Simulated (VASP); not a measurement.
# HfBr3F (P4_2/mmc) in VASP: further runs

Runs on HfBr3F. Level: PBE. Tasks: single point.

Everything below comes from runs of VASP 6.6.1. Logs are shortened: lines on timing, memory, paths and dates and some standing lists are left out, and cuts for length are marked.

## (1) The cell of the first run

The structure is tetragonal, space group P4_2/mmc (No. 131). Conventional cell: a = 5.075 Å, b = 5.075 Å, c = 10.101 Å, α = 90.00°, β = 90.00°, γ = 90.00°. Within 4.4 Å of Hf (site symmetry mmm) lie 12 Br at 3.36 to 3.81 Å and 8 F at 4.39 Å. Within 3.4 Å of Br (site symmetry mmm) lie 2 F at 2.53 Å and 4 Br at 3.36 Å. Br (site symmetry 2mm) has 2 F at 2.56 Å and 2 Hf at 3.36 Å and 2 Br at 3.36 Å within 3.4 Å. F (site symmetry -4m2) has 6 Br at 2.53 to 2.56 Å within 3.3 Å.

## (2) Single point, PBE

INCAR

```
SYSTEM = HfBr3F
PREC = Accurate
ENCUT = 520
EDIFF = 1E-6
ISMEAR = 0
SIGMA = 0.1
LREAL = .FALSE.
LASPH = .TRUE.
NELM = 100
ALGO = Normal
ISIF = 2
LWAVE = .FALSE.
LCHARG = .FALSE.
GGA = PE
NBANDS = 49
```

KPOINTS

```
Automatic mesh
0
G
  4 4 2
  0 0 0
```

POSCAR

```
HfBr3F
1.0
    5.0746892700      0.0000000000      0.0000000000
    0.0000000000      5.0746892700      0.0000000000
    0.0000000000      0.0000000000     10.1006218400
Hf Br F
2 6 2
Direct
    0.0000000000      0.0000000000      0.0000000000
    0.0000000000      0.0000000000      0.5000000000
    0.5000000000      0.5000000000      0.0000000000
    0.5000000000      0.5000000000      0.5000000000
    0.0000000000      0.5000000000      0.2815795900
    0.0000000000      0.5000000000      0.7184204100
    0.5000000000      0.0000000000      0.2184204100
    0.5000000000      0.0000000000      0.7815795900
    0.5000000000      0.5000000000      0.2500000000
    0.5000000000      0.5000000000      0.7500000000
```

Potentials or basis: VASP PAW PBE potentials, release 64 (Hf_pv, Br, F).

Run with:

```
$ cat potpaw_PBE.64/Hf_pv/POTCAR potpaw_PBE.64/Br/POTCAR potpaw_PBE.64/F/POTCAR > POTCAR
$ mpirun -np 1 vasp_std > vasp.out
```

OUTCAR:

```text
SYSTEM = HfBr3F
   PREC = Accurate
   ENCUT = 520
   EDIFF = 1E-6
   ISMEAR = 0
   LREAL = .FALSE.
   LASPH = .TRUE.
   NELM = 100
   ISIF = 2
   GGA = PE

 ion  position               nearest neighbor table
   1  0.000  0.000  0.000-
   2  0.000  0.000  0.500-
   3  0.500  0.500  0.000-
   4  0.500  0.500  0.500-
   5  0.000  0.500  0.282-
   6  0.000  0.500  0.718-
   7  0.500  0.000  0.218-
   8  0.500  0.000  0.782-
   9  0.500  0.500  0.250-
  10  0.500  0.500  0.750-

  LATTYP: Found a simple tetragonal cell.
 ALAT       =     5.0746892700
 C/A-ratio  =     1.9903921802

  Lattice vectors:

 A1 = (   5.0746892700,   0.0000000000,   0.0000000000)
 A2 = (   0.0000000000,   5.0746892700,   0.0000000000)
 A3 = (   0.0000000000,   0.0000000000,  10.1006218400)

Analysis of symmetry for initial positions (statically):
=====================================================================
 Subroutine PRICEL returns:
 Original cell was already a primitive cell.

 Routine SETGRP: Setting up the symmetry group for a
 simple tetragonal supercell.

 Subroutine GETGRP returns: Found 16 space group operations
 (whereof  8 operations were pure point group operations)
 out of a pool of 16 trial point group operations.

The static configuration has the point symmetry D_2h.
 The point group associated with its full space group is D_4h.

Analysis of symmetry for dynamics (positions and initial velocities):
=====================================================================
 Subroutine PRICEL returns:
 Original cell was already a primitive cell.

 Routine SETGRP: Setting up the symmetry group for a
 simple tetragonal supercell.

 Subroutine GETGRP returns: Found 16 space group operations
 (whereof  8 operations were pure point group operations)
 out of a pool of 16 trial point group operations.

The dynamic configuration has the point symmetry D_2h.
 The point group associated with its full space group is D_4h.

 Subroutine INISYM returns: Found 16 space group operations
 (whereof  8 operations are pure point group operations),
 and found     1 'primitive' translations

----------------------------------------------------------------------------------------

                                     Primitive cell

  volume of cell :     260.1160

  direct lattice vectors                    reciprocal lattice vectors
     5.074689270  0.000000000  0.000000000     0.197056400  0.000000000  0.000000000
     0.000000000  5.074689270  0.000000000     0.000000000  0.197056400  0.000000000
     0.000000000  0.000000000 10.100621840     0.000000000  0.000000000  0.099003805

  length of vectors
     5.074689270  5.074689270 10.100621840     0.197056400  0.197056400  0.099003805

  position of ions in fractional coordinates (direct lattice)
     0.000000000  0.000000000  0.000000000
     0.000000000  0.000000000  0.500000000
     0.500000000  0.500000000  0.000000000
     0.500000000  0.500000000  0.500000000
     0.000000000  0.500000000  0.281579590
     0.000000000  0.500000000  0.718420410
     0.500000000  0.000000000  0.218420410
     0.500000000  0.000000000  0.781579590
     0.500000000  0.500000000  0.250000000
     0.500000000  0.500000000  0.750000000

  ion indices of the primitive-cell ions
   primitive index   ion index
                 1           1
                 2           2
                 3           3
                 4           4
                 5           5
                 6           6
                 7           7
                 8           8
                 9           9
                10          10

----------------------------------------------------------------------------------------

 KPOINTS: Automatic mesh

Automatic generation of k-mesh.
 Grid dimensions read from file:
 generate k-points for:    4    4    2

 Generating k-lattice:

  Cartesian coordinates                     Fractional coordinates (reciprocal lattice)
     0.049264100  0.000000000  0.000000000     0.250000000  0.000000000  0.000000000
     0.000000000  0.049264100  0.000000000     0.000000000  0.250000000  0.000000000
     0.000000000  0.000000000  0.049501903     0.000000000  0.000000000  0.500000000

  Length of vectors
     0.049264100  0.049264100  0.049501903

  Shift w.r.t. Gamma in fractional coordinates (k-lattice)
     0.000000000  0.000000000  0.000000000

 Subroutine IBZKPT returns following result:
 ===========================================

 Found     12 irreducible k-points:

 Following reciprocal coordinates:
            Coordinates               Weight
  0.000000  0.000000  0.000000      1.000000
  0.250000  0.000000  0.000000      4.000000
  0.500000  0.000000  0.000000      2.000000
  0.250000  0.250000  0.000000      4.000000
  0.500000  0.250000  0.000000      4.000000
  0.500000  0.500000  0.000000      1.000000
  0.000000  0.000000  0.500000      1.000000
  0.250000  0.000000  0.500000      4.000000
  0.500000  0.000000  0.500000      2.000000
  0.250000  0.250000  0.500000      4.000000
  0.500000  0.250000  0.500000      4.000000
  0.500000  0.500000  0.500000      1.000000
   k-points           NKPTS =     12   k-points in BZ     NKDIM =     12   number of bands    NBANDS=     49
   number of dos      NEDOS =    301   number of ions     NIONS =     10
   total plane-waves  NPLWV = 128000
   dimension x,y,z NGX =    40 NGY =   40 NGZ =   80
   dimension x,y,z NGXF=    80 NGYF=   80 NGZF=  160
   ions per type =               2   6   2
   NGX,Y,Z   is equivalent  to a cutoff of  13.10, 13.10, 13.17 a.u.
   NGXF,Y,Z  is equivalent  to a cutoff of  26.21, 26.21, 26.33 a.u.
 SYSTEM =  HfBr3F
   PREC   = accura    normal or accurate (medium, high low for compatibility)
   ISTART =      0    job   : 0-new  1-cont  2-samecut
   ICHARG =      2    charge: 1-file 2-atom 10-const
   ISPIN  =      1    spin polarized calculation?
   LNONCOLLINEAR =      F non collinear calculations
   LSORBIT =      F    spin-orbit coupling
   LASPH  =      T    aspherical Exc in radial PAW
   ENCUT  =  520.0 eV  38.22 Ry    6.18 a.u.   9.44  9.44 18.78*2*pi/ulx,y,z
   NELM   =    100;   NELMIN=  2; NELMDL= -5     # of ELM steps
   EDIFF  = 0.1E-05   stopping-criterion for ELM
   LREAL  =      F    real-space projection
   EDIFFG = 0.1E-04   stopping-criterion for IOM
   NSW    =      0    number of steps for IOM
   IBRION =     -1    ionic relax: 0-MD 1-quasi-New 2-CG
   NFREE  =      0    steps in history (QN), initial steepest desc. (CG)
   ISIF   =      2    stress and relaxation
   ISYM   =      2    0-nonsym 1-usesym 2-fastsym
   POTIM  = 0.5000    time-step for ionic-motion
   TEBEG  =    0.0;   TEEND  =   0.0 temperature during run
   PSTRESS=    0.0 pullay stress
   NELECT =      76.0000    total number of electrons
   NUPDOWN=      -1.0000    fix difference up-down
   EMIN   =  10.00;   EMAX   =-10.00  energy-range for DOS
   EFERMI =   0.00;   METHOD = LEGACY
   ISMEAR =     0;   SIGMA  =   0.10  broadening in eV -4-tet -1-fermi 0-gaus
   EFERMI_NEDOS =   21; number of points for ismear=-14 and -15
   IALGO  =     38    algorithm
   IMIX   =      4    mixing-type and parameters
     AMIX     =   0.40;   BMIX     =  1.00
     AMIX_MAG =   1.60;   BMIX_MAG =  1.00
  volume/ion in A,a.u.               =      26.01       175.53
  Fermi-wavevector in a.u.,A,eV,Ry     =   1.086318  2.052844 16.056059  1.180087
  Thomas-Fermi vector in A             =   2.222452
   LORBIT       =      0    0 simple, 1 ext, 2 COOP (PROOUT), +10 PAW based schemes
   GGA     = PE    functional components
   LHFCALC =     F    Hartree Fock is set to
   AEXX    =    0.0000 exact exchange contribution
   IVDW    =     0    specifies the selected vdW correction
   LEPSILON=     F    determine dielectric tensor
   LRPA    =     F    only Hartree local field effects (RPA)
 non-spin polarized calculation
 Gauss-broadening in eV      SIGMA  =   0.10
  energy-cutoff  :      520.00
  volume of cell :      260.12
 maximum number of plane-waves:      7022
 NGX is ok and might be reduce to    40

 number of electron      76.0000029 magnetization

 Free energy of the ion-electron system (eV)
  ---------------------------------------------------
  ext. energy  EPLUGINS =         0.00000000
  ---------------------------------------------------
  free energy    TOTEN  =       -30.01341665 eV

  energy without entropy =      -29.95149301  energy(sigma->0) =      -29.98245483

 E-fermi :   2.2824     XC(G=0):  -9.0959

 val. band max:        2.2517942995   @ k =   0.0000   0.0000   0.5000
 cond. band min:       2.2920705233   @ k =   0.5000   0.5000   0.0000
 fundamental gap:      0.0402762238
 Fermi energy:         2.2824214643

 k-point     1 :       0.0000    0.0000    0.0000
  band No.  band energies     occupation
      1     -31.4605      2.00000
      2     -31.4605      2.00000
      3     -31.4543      2.00000
      4     -31.4533      2.00000
      5     -31.4310      2.00000
      6     -31.4310      2.00000
[... 41 lines left out ...]
     48       3.5254      0.00000
     49       3.5254      0.00000

 k-point     2 :       0.2500    0.0000    0.0000
  band No.  band energies     occupation
      1     -31.4610      2.00000
      2     -31.4604      2.00000
      3     -31.4542      2.00000
      4     -31.4532      2.00000
      5     -31.4315      2.00000
      6     -31.4310      2.00000
[... 41 lines left out ...]
     48       3.1591      0.00000
     49       3.5200      0.00000

 k-point     3 :       0.5000    0.0000    0.0000
  band No.  band energies     occupation
      1     -31.4616      2.00000
      2     -31.4604      2.00000
      3     -31.4542      2.00000
      4     -31.4532      2.00000
      5     -31.4319      2.00000
      6     -31.4309      2.00000
[... 457 lines left out ...]
     48       3.2411      0.00000
     49       3.4781      0.00000

 k-point    12 :       0.5000    0.5000    0.5000
  band No.  band energies     occupation
      1     -31.4615      2.00000
      2     -31.4615      2.00000
      3     -31.4536      2.00000
      4     -31.4536      2.00000
      5     -31.4318      2.00000
      6     -31.4318      2.00000
[... 41 lines left out ...]
     48       3.1060      0.00000
     49       3.2542      0.00000

------------------------ aborting loop because EDIFF is reached ----------------------------------------

  FORCE on cell =-STRESS in cart. coord.  units (eV):
  Direction    XX          YY          ZZ          XY          YZ          ZX
  --------------------------------------------------------------------------------------
  -------------------------------------------------------------------------------------
  Total       -8.3303463     -8.3303463     -6.7547809      0.0000000      0.0000000      0.0000000
  in kB      -51.3105437    -51.3105437    -41.6058912      0.0000000      0.0000000      0.0000000
  external PRESSURE =     -48.0756595 kB  Pullay stress =       0.0000000 kB

 VOLUME and BASIS-vectors are now :
 -----------------------------------------------------------------------------
  energy-cutoff  :      520.00
  volume of cell :      260.12
      direct lattice vectors                 reciprocal lattice vectors
     5.074689270  0.000000000  0.000000000     0.197056400  0.000000000  0.000000000
     0.000000000  5.074689270  0.000000000     0.000000000  0.197056400  0.000000000
     0.000000000  0.000000000 10.100621840     0.000000000  0.000000000  0.099003805

 POSITION                                       TOTAL-FORCE (eV/Angst)
 -----------------------------------------------------------------------------------
      0.00000      0.00000      0.00000         0.000000      0.000000      0.000000
      0.00000      0.00000      5.05031         0.000000      0.000000      0.000000
      2.53734      2.53734      0.00000         0.000000      0.000000      0.000000
      2.53734      2.53734      5.05031         0.000000      0.000000      0.000000
      0.00000      2.53734      2.84413         0.000000      0.000000      0.886313
      0.00000      2.53734      7.25649         0.000000      0.000000     -0.886313
      2.53734      0.00000      2.20618         0.000000      0.000000     -0.886313
      2.53734      0.00000      7.89444         0.000000      0.000000      0.886313
      2.53734      2.53734      2.52516         0.000000      0.000000     -0.000000
      2.53734      2.53734      7.57547         0.000000      0.000000      0.000000
 -----------------------------------------------------------------------------------
    total drift:                                0.000000      0.000000      0.000000

  FREE ENERGIE OF THE ION-ELECTRON SYSTEM (eV)
  ---------------------------------------------------
  free  energy   TOTEN  =       -30.0134166537 eV

  energy  without entropy=      -29.9514930082  energy(sigma->0) =      -29.98245483
```

Wall time 4 min (1 thread of Intel Xeon Platinum 8488C (Sapphire Rapids), shared host); peak memory 0.42 GiB.

Results:

| Quantity | Value |
| --- | --- |
| Free energy | -30.0134 eV |
| Pressure | -4.8 GPa |
| Largest force | 0.886 eV/Å |
| Band gap on the k mesh | zero (bands 38 and 39 overlap by 0.23 eV) |

Forces on the atoms (eV/Å):
```
Hf   0.000  0.000  0.000
Hf   0.000  0.000  0.000
Br   0.000  0.000  0.000
Br   0.000  0.000  0.000
Br   0.000  0.000  0.886
Br   0.000  0.000 -0.886
Br   0.000  0.000 -0.886
Br   0.000  0.000  0.886
F    0.000  0.000  0.000
F    0.000  0.000  0.000
```

Levels at points of the mesh, in eV from the Fermi level:
```csv
k point,band 34,band 35,band 36,band 37,band 38,band 39,band 40,band 41,band 42,band 43
"(0.00, 0.00, 0.00)",-1.35,-0.39,-0.28,-0.21,-0.21,0.08,0.13,0.28,0.35,0.35
"(0.50, 0.00, 0.00)",-1.41,-0.96,-0.15,0.07,0.15,0.24,0.30,0.35,0.47,0.79
"(0.50, 0.50, 0.00)",-1.18,-1.18,-1.10,-0.93,-0.40,0.01,0.14,0.14,0.28,0.36
"(0.00, 0.00, 0.50)",-0.65,-0.14,-0.14,-0.11,-0.11,-0.03,-0.03,0.11,0.11,0.34
"(0.50, 0.00, 0.50)",-1.46,-0.30,-0.27,0.06,0.15,0.29,0.31,0.36,0.55,0.64
"(0.50, 0.50, 0.50)",-1.46,-1.17,-1.17,-0.28,-0.28,-0.06,-0.06,0.40,0.40,0.42
```

Caveat: the cell stands under tension; spin-orbit coupling is left out, which moves the levels of the heavy elements.

## (3) Single point, PBE

INCAR is that of step 2.

KPOINTS is that of step 2.

POSCAR

```
HfBr3F
1.0
    3.9472763849      0.0000000000      0.0000000000
    0.0000000000      3.9472763849      0.0000000000
    0.0000000000      0.0000000000     16.7165513161
Hf Br F
2 6 2
Direct
    0.0000000000      0.0000000000      0.0000000000
    0.0000000000      0.0000000000      0.5000000000
    0.5000000000      0.5000000000      0.0000000000
    0.5000000000      0.5000000000      0.5000000000
    0.0000000000      0.5000000000      0.3640228183
    0.0000000000      0.5000000000      0.6359771817
    0.5000000000      0.0000000000      0.1359771817
    0.5000000000      0.0000000000      0.8640228183
    0.5000000000      0.5000000000      0.2500000000
    0.5000000000      0.5000000000      0.7500000000
```

Potentials or basis: VASP PAW PBE potentials, release 64 (Hf_pv, Br, F).

Run with:

```
$ cat potpaw_PBE.64/Hf_pv/POTCAR potpaw_PBE.64/Br/POTCAR potpaw_PBE.64/F/POTCAR > POTCAR
$ mpirun -np 1 vasp_std > vasp.out
```

It took 5 min on 1 thread of Intel Xeon Platinum 8488C (Sapphire Rapids), shared host; peak memory 0.41 GiB.

It converged, with:

- Free energy: -36.5350 eV
- Pressure: -0.4 GPa
- Largest force: 0.018 eV/Å
- Band gap on the k mesh: zero (bands 38 and 39 overlap by 0.39 eV)

Forces on the atoms (eV/Å):
```
Hf   0.000  0.000  0.000
Hf   0.000  0.000  0.000
Br   0.000  0.000  0.000
Br   0.000  0.000  0.000
Br   0.000  0.000  0.018
Br   0.000  0.000 -0.018
Br   0.000  0.000 -0.018
Br   0.000  0.000  0.018
F    0.000  0.000  0.000
F    0.000  0.000  0.000
```

Stress tensor (GPa, compression positive):
```
-0.47  0.00  0.00
 0.00 -0.47  0.00
 0.00  0.00 -0.37
```

Levels at points of the mesh, in eV from the Fermi level:
| k point | band 36 | band 37 | band 38 | band 39 | band 40 | band 41 |
| --- | --- | --- | --- | --- | --- | --- |
| (0.00, 0.00, 0.00) | -0.79 | -0.79 | -0.28 | -0.28 | -0.26 | -0.10 |
| (0.50, 0.00, 0.00) | -0.53 | -0.29 | 0.04 | 0.90 | 0.96 | 1.04 |
| (0.50, 0.50, 0.00) | -0.55 | -0.33 | -0.06 | -0.06 | 0.44 | 0.59 |
| (0.00, 0.00, 0.50) | -0.73 | -0.55 | -0.55 | -0.31 | -0.31 | -0.10 |
| (0.50, 0.00, 0.50) | -0.46 | -0.29 | 0.00 | 0.90 | 0.96 | 1.04 |
| (0.50, 0.50, 0.50) | -0.58 | -0.05 | -0.05 | 0.18 | 0.18 | 0.59 |

Caveat: the k points lie up to 0.40 Å⁻¹ apart; spin-orbit coupling is left out, which moves the levels of the heavy elements.

The gap in the log of VASP goes by the Fermi energy; the results here count the filled bands.